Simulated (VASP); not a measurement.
# InSe (P-1) in VASP: further runs

The runs below take InSe through electric field gradients, with PBEsol.

All numbers are computed with VASP 6.6.1; they aren't measurements. Logs are shortened: lines on timing, memory, paths and dates and some standing lists are left out, and cuts for length are marked.

## Step 1: The cell of the first run

The typed cell holds 4 atoms: a = 6.160 Å, b = 6.277 Å, c = 4.565 Å, α = 107.16°, β = 108.22°, γ = 38.59°.

## Step 2: Electric field gradients, PBEsol (equal xy, yz and zx shear strains of +3 %)

Contents of INCAR:

```
SYSTEM = InSe
ALGO = Normal
EDIFF = 1E-8
ENCUT = 520
GGA = PS
ISIF = 2
ISMEAR = -1
LASPH = .TRUE.
LCHARG = .FALSE.
LEFG = .TRUE.
LREAL = .FALSE.
LWAVE = .FALSE.
NBANDS = 27
NELM = 100
PREC = Accurate
SIGMA = 0.02
```

Contents of KPOINTS:

```
k-points
0
G
  7 7 6
  0 0 0
```

Contents of POSCAR:

```
InSe
1.0
    5.8370776766     -1.9669814598      0.0571935402
    5.8987276766      2.1430185402      0.1188435402
   -1.5345608501      0.0408636106      4.2996651710
In Se
2 2
Direct
    0.8840000000      0.8840000000      0.0050000000
    0.1160000000      0.1160000000      0.9950000000
    0.6600000000      0.6600000000      0.6420000000
    0.3400000000      0.3400000000      0.3580000000
```

Potentials or basis: VASP PAW PBE potentials, release 64 (In_d, Se).

On the command line:

```console
$ cat potpaw_PBE.64/In_d/POTCAR potpaw_PBE.64/Se/POTCAR > POTCAR
$ mpirun -np 1 vasp_std > vasp.out
```

OUTCAR:

```text
SYSTEM = InSe
   EDIFF = 1E-8
   ENCUT = 520
   GGA = PS
   ISIF = 2
   ISMEAR = -1
   LASPH = .TRUE.
   LREAL = .FALSE.
   NELM = 100
   PREC = Accurate

 ion  position               nearest neighbor table
   1  0.884  0.884  0.005-   3 2.62   2 2.74   4 2.75   4 2.77   2 3.69   2 3.80
   2  0.116  0.116  0.995-   4 2.62   1 2.74   3 2.75   3 2.77   1 3.69   1 3.80
   3  0.660  0.660  0.642-   1 2.62   2 2.75   2 2.77
   4  0.340  0.340  0.358-   2 2.62   1 2.75   1 2.77

  LATTYP: Found a triclinic cell.
 ALAT       =     8.3836321705
 B/A-ratio  =     1.0182107164
 C/A-ratio  =     1.2024708777
 COS(alpha) =     0.0099393081
 COS(beta)  =     0.5073722718
 COS(gamma) =     0.8545358019

  Lattice vectors:

 A1 = (   5.7754276766,  -6.0769814598,  -0.0044564598)
 A2 = (   4.2408668265,  -6.0361178492,   4.2952087112)
 A3 = (   3.0074717002,  -4.1917272212,  -8.6609803420)

Analysis of symmetry for initial positions (statically):
=====================================================================
 Subroutine PRICEL returns:
 Original cell was already a primitive cell.

 Routine SETGRP: Setting up the symmetry group for a
 triclinic supercell.

 Subroutine GETGRP returns: Found  2 space group operations
 (whereof  2 operations were pure point group operations)
 out of a pool of  2 trial point group operations.

The static configuration has the point symmetry S_2 .

Analysis of symmetry for dynamics (positions and initial velocities):
=====================================================================
 Subroutine PRICEL returns:
 Original cell was already a primitive cell.

 Routine SETGRP: Setting up the symmetry group for a
 triclinic supercell.

 Subroutine GETGRP returns: Found  2 space group operations
 (whereof  2 operations were pure point group operations)
 out of a pool of  2 trial point group operations.

The dynamic configuration has the point symmetry S_2 .

 Subroutine INISYM returns: Found  2 space group operations
 (whereof  2 operations are pure point group operations),
 and found     1 'primitive' translations

----------------------------------------------------------------------------------------

                                     Primitive cell

  volume of cell :     104.2043

  direct lattice vectors                    reciprocal lattice vectors
     5.837077677 -1.966981460  0.057193540     0.088378378 -0.245142762  0.033872269
     5.898727677  2.143018540  0.118843540     0.081183789  0.241691080  0.026677681
    -1.534560850  0.040863611  4.299665171    -0.003419532 -0.003419532  0.231388309

  length of vectors
     6.159850888  6.277072602  4.565486548     0.262779455  0.256353437  0.231438839

  position of ions in fractional coordinates (direct lattice)
     0.884000000  0.884000000  0.005000000
     0.116000000  0.116000000  0.995000000
     0.660000000  0.660000000  0.642000000
     0.340000000  0.340000000  0.358000000

  ion indices of the primitive-cell ions
   primitive index   ion index
                 1           1
                 2           2
                 3           3
                 4           4

----------------------------------------------------------------------------------------

 KPOINTS: k-points

Automatic generation of k-mesh.
 Grid dimensions read from file:
 generate k-points for:    7    7    6

 Generating k-lattice:

  Cartesian coordinates                     Fractional coordinates (reciprocal lattice)
     0.012625483 -0.035020395  0.004838896     0.142857143 -0.000000000  0.000000000
     0.011597684  0.034527297  0.003811097    -0.000000000  0.142857143  0.000000000
    -0.000569922 -0.000569922  0.038564718     0.000000000  0.000000000  0.166666667

  Length of vectors
     0.037539922  0.036621920  0.038573140

  Shift w.r.t. Gamma in fractional coordinates (k-lattice)
     0.000000000  0.000000000  0.000000000

 Subroutine IBZKPT returns following result:
 ===========================================

 Found    148 irreducible k-points:

 Following reciprocal coordinates:
            Coordinates               Weight
  0.000000  0.000000  0.000000      1.000000
  0.142857 -0.000000 -0.000000      2.000000
  0.285714 -0.000000  0.000000      2.000000
  0.428571  0.000000 -0.000000      2.000000
  0.000000  0.142857 -0.000000      2.000000
  0.142857  0.142857 -0.000000      2.000000
[... 16 lines left out ...]
 -0.428571  0.428571  0.000000      2.000000
 -0.285714  0.428571  0.000000      2.000000
 [... further k-points ...]
   k-points           NKPTS =    148   k-points in BZ     NKDIM =    148   number of bands    NBANDS=     27
   number of dos      NEDOS =    301   number of ions     NIONS =      4
   total plane-waves  NPLWV =  82944
   dimension x,y,z NGX =    48 NGY =   48 NGZ =   36
   dimension x,y,z NGXF=    96 NGYF=   96 NGZF=   72
   ions per type =               2   2
   NGX,Y,Z   is equivalent  to a cutoff of  12.95, 12.71, 13.11 a.u.
   NGXF,Y,Z  is equivalent  to a cutoff of  25.91, 25.43, 26.22 a.u.
 SYSTEM =  InSe
   PREC   = accura    normal or accurate (medium, high low for compatibility)
   ISTART =      0    job   : 0-new  1-cont  2-samecut
   ICHARG =      2    charge: 1-file 2-atom 10-const
   ISPIN  =      1    spin polarized calculation?
   LNONCOLLINEAR =      F non collinear calculations
   LSORBIT =      F    spin-orbit coupling
   LASPH  =      T    aspherical Exc in radial PAW
   ENCUT  =  520.0 eV  38.22 Ry    6.18 a.u.  11.45 11.67  8.49*2*pi/ulx,y,z
   NELM   =    100;   NELMIN=  2; NELMDL= -5     # of ELM steps
   EDIFF  = 0.1E-07   stopping-criterion for ELM
   LREAL  =      F    real-space projection
   EDIFFG = 0.1E-06   stopping-criterion for IOM
   NSW    =      0    number of steps for IOM
   IBRION =     -1    ionic relax: 0-MD 1-quasi-New 2-CG
   NFREE  =      0    steps in history (QN), initial steepest desc. (CG)
   ISIF   =      2    stress and relaxation
   ISYM   =      2    0-nonsym 1-usesym 2-fastsym
   POTIM  = 0.5000    time-step for ionic-motion
   TEBEG  =    0.0;   TEEND  =   0.0 temperature during run
   PSTRESS=    0.0 pullay stress
   NELECT =      38.0000    total number of electrons
   NUPDOWN=      -1.0000    fix difference up-down
   EMIN   =  10.00;   EMAX   =-10.00  energy-range for DOS
   EFERMI =   0.00;   METHOD = LEGACY
   ISMEAR =    -1;   SIGMA  =   0.02  broadening in eV -4-tet -1-fermi 0-gaus
   EFERMI_NEDOS =   21; number of points for ismear=-14 and -15
   IALGO  =     38    algorithm
   IMIX   =      4    mixing-type and parameters
     AMIX     =   0.40;   BMIX     =  1.00
     AMIX_MAG =   1.60;   BMIX_MAG =  1.00
  volume/ion in A,a.u.               =      26.05       175.80
  Fermi-wavevector in a.u.,A,eV,Ry     =   1.169609  2.210241 18.612580  1.367986
  Thomas-Fermi vector in A             =   2.306080
   LORBIT       =      0    0 simple, 1 ext, 2 COOP (PROOUT), +10 PAW based schemes
   GGA     = PS    functional components
   LHFCALC =     F    Hartree Fock is set to
   AEXX    =    0.0000 exact exchange contribution
   IVDW    =     0    specifies the selected vdW correction
   LEPSILON=     F    determine dielectric tensor
   LRPA    =     F    only Hartree local field effects (RPA)
 non-spin polarized calculation
  energy-cutoff  :      520.00
  volume of cell :      104.20
 maximum number of plane-waves:      2827
 NGX is ok and might be reduce to    48

 number of electron      38.0000001 magnetization

 Free energy of the ion-electron system (eV)
  ---------------------------------------------------
  ext. energy  EPLUGINS =         0.00000000
  ---------------------------------------------------
  free energy    TOTEN  =       -15.47289171 eV

  energy without entropy =      -15.47289171  energy(sigma->0) =      -15.47289171

 E-fermi :   5.2202     XC(G=0):  -9.7699

 val. band max:        4.8456461794   @ k =  -0.2857  -0.2857   0.3333
 cond. band min:       5.5944759339   @ k =   0.4286   0.4286  -0.0000
 fundamental gap:      0.7488297546
 Fermi energy:         5.2201957703

 k-point     1 :       0.0000    0.0000    0.0000
  band No.  band energies     occupation
      1      -9.8081      2.00000
      2      -9.7821      2.00000
      3      -9.4845      2.00000
      4      -9.4609      2.00000
      5      -9.4253      2.00000
      6      -9.4238      2.00000
[... 19 lines left out ...]
     26      11.8235      0.00000
     27      13.3088      0.00000

 k-point     2 :       0.1429   -0.0000   -0.0000
  band No.  band energies     occupation
      1      -9.8186      2.00000
      2      -9.7632      2.00000
      3      -9.5252      2.00000
      4      -9.4567      2.00000
      5      -9.4435      2.00000
      6      -9.4133      2.00000
[... 19 lines left out ...]
     26      11.8508      0.00000
     27      13.1547      0.00000

 k-point     3 :       0.2857   -0.0000    0.0000
  band No.  band energies     occupation
      1      -9.8267      2.00000
      2      -9.7461      2.00000
      3      -9.5732      2.00000
      4      -9.4937      2.00000
      5      -9.4331      2.00000
      6      -9.4263      2.00000
[... 19 lines left out ...]
     26      12.0859      0.00000
     27      12.7103      0.00000

 k-point     4 :       0.4286    0.0000   -0.0000
  band No.  band energies     occupation
      1      -9.8293      2.00000
      2      -9.7509      2.00000
      3      -9.5695      2.00000
      4      -9.5369      2.00000
      5      -9.4360      2.00000
      6      -9.4206      2.00000
[... 19 lines left out ...]
     26      12.0092      0.00000
     27      12.9815      0.00000
[... 516 lines left out ...]
      4      -9.4954      2.00000
      5      -9.4387      2.00000
      6      -9.4130      2.00000
[... 19 lines left out ...]
     26      11.6249      0.00000
     27      12.1888      0.00000

 k-point    23 :      -0.4286    0.4286    0.0000
  band No.  band energies     occupation
      1      -9.8880      2.00000
      2      -9.5784      2.00000
      3      -9.5764      2.00000
      4      -9.5045      2.00000
      5      -9.4590      2.00000
      6      -9.4025      2.00000
[... 19 lines left out ...]
     26      11.1944      0.00000
     27      11.4575      0.00000

 k-point    24 :      -0.2857    0.4286    0.0000
  band No.  band energies     occupation
      1      -9.8723      2.00000
      2      -9.6389      2.00000
      3      -9.5769      2.00000
      4      -9.5136      2.00000
      5      -9.4681      2.00000
      6      -9.4091      2.00000
[... 19 lines left out ...]
     26      11.1942      0.00000
     27      11.2777      0.00000

 [... further k-points ...]

------------------------ aborting loop because EDIFF is reached ----------------------------------------

  FORCE on cell =-STRESS in cart. coord.  units (eV):
  Direction    XX          YY          ZZ          XY          YZ          ZX
  --------------------------------------------------------------------------------------
  -------------------------------------------------------------------------------------
  Total        0.8445129     -0.7126984     -0.7518363     -0.3097167     -0.3680206      0.4845611
  in kB       12.9846815    -10.9579864    -11.5597457     -4.7620018     -5.6584458      7.4502960
  external PRESSURE =      -3.1776835 kB  Pullay stress =       0.0000000 kB

 VOLUME and BASIS-vectors are now :
 -----------------------------------------------------------------------------
  energy-cutoff  :      520.00
  volume of cell :      104.20
      direct lattice vectors                 reciprocal lattice vectors
     5.837077677 -1.966981460  0.057193540     0.088378378 -0.245142762  0.033872269
     5.898727677  2.143018540  0.118843540     0.081183789  0.241691080  0.026677681
    -1.534560850  0.040863611  4.299665171    -0.003419532 -0.003419532  0.231388309

 POSITION                                       TOTAL-FORCE (eV/Angst)
 -----------------------------------------------------------------------------------
     10.36678      0.15582      0.17712        -0.289316      0.036893      0.379533
     -0.16553      0.06108      4.29859         0.289316     -0.036893     -0.379533
      6.76044      0.14242      2.87657        -0.484462      0.125334      0.084623
      3.44080      0.07448      1.59913         0.484462     -0.125334     -0.084623
 -----------------------------------------------------------------------------------
    total drift:                               -0.000000     -0.000000      0.000000

  FREE ENERGIE OF THE ION-ELECTRON SYSTEM (eV)
  ---------------------------------------------------
  free  energy   TOTEN  =       -15.4728917075 eV

  energy  without entropy=      -15.4728917074  energy(sigma->0) =      -15.47289171

 Electric field gradients (V/A^2)
---------------------------------------------------------------------
 ion       V_xx      V_yy      V_zz      V_xy      V_xz      V_yz
---------------------------------------------------------------------
   1    -165.263    82.531    82.732    -8.764   -31.919    -0.560
   2    -165.263    82.531    82.732    -8.764   -31.919    -0.560
   3      61.873   -18.785   -43.088    11.880    20.043    11.211
   4      61.873   -18.785   -43.088    11.880    20.043    11.211
---------------------------------------------------------------------

 Electric field gradients after diagonalization (V/A^2)
 (convention: |V_zz| > |V_xx| > |V_yy|)
----------------------------------------------------------------------
 ion       V_xx      V_yy      V_zz     asymmetry (V_yy - V_xx)/ V_zz
----------------------------------------------------------------------
   1      86.848    82.762  -169.610       0.024
   2      86.848    82.762  -169.610       0.024
   3     -49.491   -18.270    67.761       0.461
   4     -49.491   -18.270    67.761       0.461
----------------------------------------------------------------------

           NMR quadrupolar parameters

 Cq : quadrupolar parameter    Cq=e*Q*V_zz/h
 eta: asymmetry parameters     (V_yy - V_xx)/ V_zz
 Q  : nuclear electric quadrupole moment in mb (millibarn)
----------------------------------------------------------------------
 ion       Cq(MHz)       eta       Q (mb)
----------------------------------------------------------------------
   1      -0.410       0.024       1.000
   2      -0.410       0.024       1.000
   3       0.164       0.461       1.000
   4       0.164       0.461       1.000
----------------------------------------------------------------------
```

Wall time 12 min (1 thread of Intel Xeon 8481C, shared host); peak memory 0.53 GiB.

Results:

```
Free energy                             : -15.4729 eV
Pressure                                : -0.3 GPa
Largest force                           : 0.508 eV/Å
Band gap on the k mesh                  : 0.75 eV (least direct gap 1.15 eV)
Largest electric field gradient by atom : In -169.6; Se +67.8 V/Å²
```

Forces on the atoms (eV/Å):
```
In  -0.289  0.037  0.380
In   0.289 -0.037 -0.380
Se  -0.484  0.125  0.085
Se   0.484 -0.125 -0.085
```

Levels at points of the mesh, in eV from the valence-band top:
```
           k point  band 17  band 18  band 19  band 20  band 21  band 22
(0.00, 0.00, 0.00)    -2.37    -1.82    -1.24     2.64     3.38     4.24
(0.00, 0.00, 0.50)    -1.63    -1.27    -0.35     0.97     2.13     3.28
```

Electric field gradients, principal values (V/Å²):
```
atom    least   middle  greatest (by size)
1 In   82.762   86.848            -169.610
2 In   82.762   86.848            -169.610
3 Se  -18.270  -49.491              67.761
4 Se  -18.270  -49.491              67.761
```

Caveat: the cell differs from its parent crystal (equal xy, yz and zx shear strains of +3 %); without QUAD_EFG the Cq values of the log hold for a quadrupole moment of 1 mb, not for the nuclei; the PAW data sets were made with another functional, which shifts forces and pressure a little; spin-orbit coupling is left out, which moves the levels of the heavy elements.

(Continued in part 2 of 2.)
